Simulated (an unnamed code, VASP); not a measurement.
# One calculation of MoS2, two programs

INCAR

```
SYSTEM = MoS2
  PREC = Accurate
  ENCUT = 520
  EDIFF = 1E-6
  ISMEAR = 0
  SIGMA = 0.1
  LREAL = .FALSE.
  LASPH = .TRUE.
  NELM = 150
  ALGO = Normal
  ISIF = 2
  LWAVE = .FALSE.
  LCHARG = .FALSE.
  ISPIN = 2
  MAGMOM = 1 1 0 0 0 0
  LORBIT = 11
  LMAXMIX = 4
  GGA = PE
  NBANDS = 39
```

File KPOINTS:

```
Automatic mesh
0
G
  6 6 2
  0 0 0
```

The input POSCAR:

```
MoS2
1.0
    3.1690000000      0.0000000000      0.0000000000
   -1.5845000000      2.7444345046      0.0000000000
    0.0000000000      0.0000000000     12.3240000000
Mo S
2 4
Direct
    0.3333333333      0.6666666667      0.2500000000
    0.6666666667      0.3333333333      0.7500000000
    0.3333333333      0.6666666667      0.6230000000
    0.6666666667      0.3333333333      0.1230000000
    0.3333333333      0.6666666667      0.8770000000
    0.6666666667      0.3333333333      0.3770000000
```

Input for the unnamed code:

```yaml
crystal:
  lattice:
    - [3.169, 0.0, 0.0]
    - [-1.5845, 2.7444345046, 0.0]
    - [0.0, 0.0, 12.324]
  atoms:
    - { symbol: Mo, position: [0.3333333333, 0.6666666667, 0.25], spin: 1.0 }
    - { symbol: Mo, position: [0.6666666667, 0.3333333333, 0.75], spin: 1.0 }
    - { symbol: S, position: [0.3333333333, 0.6666666667, 0.623] }
    - { symbol: S, position: [0.6666666667, 0.3333333333, 0.123] }
    - { symbol: S, position: [0.3333333333, 0.6666666667, 0.877] }
    - { symbol: S, position: [0.6666666667, 0.3333333333, 0.377] }
basis:
  ecutwfc: 420
kpoints:
  mp_grid: { grid: [6, 6, 2] }
hamiltonian:
  xc: pbe
scf:
  occupations: { method: gaussian, width: 0.1 }
  lower_state_search: "off"
output:
  forces: true
  stress: true
  eigenvalues: true
  populations: true
magnetization:
  spin_polarized: true
```

Alike in both runs: task single point; functional PBE; k mesh 6 × 6 × 2; occupations gaussian, width 0.1 eV; collinear spin.

```csv
,VASP,unnamed code
version,VASP 6.6.1,unnamed code
potentials or method,"VASP PAW PBE potentials, release 64 (Mo_sv, S)","scalar-relativistic, plane waves, PAW"
plane-wave cutoff (eV),520,420
valence electrons in the cell,52,52
```

```tsv
	VASP	unnamed code	unnamed code less VASP
gap on the k mesh at the Fermi level (eV)	0.90	0.89	-0.014
least direct gap on the mesh (eV)	1.66	1.65	-0.004
pressure (GPa)	1.9	2.0	+0.13
traceless stress, the component that is largest in VASP (GPa)	0.25	0.29	+0.038
rms of the force components (eV/Å)	0.035	0.029	-0.0059
net moment per atom (μB)	0.00	0.00	0.000
```

Atom by atom the forces differ by 0.006 eV/Å (rms over components). The unnamed code's warnings: seeded moment not kept.

Run times:

|  | unnamed code | VASP |
| --- | --- | --- |
| wall time | 8.3 s | not given |
| run on | 2 threads | 1 core |
| processor | Intel Xeon Platinum 8259CL (Skylake/Cascade Lake) | Intel Xeon 6975P-C (Granite Rapids) |
| launch command | `dft run input.yaml --threads 2 --pin off --max-ram 5120MiB --backend cpu --events-out ev --progress --plain --runs-dir out` | `mpirun -np 1 vasp_std > vasp.out` |

Each run was timed once on a shared host, so it is rough. A run may also have computed things that aren't shown. The unnamed code was a development build.
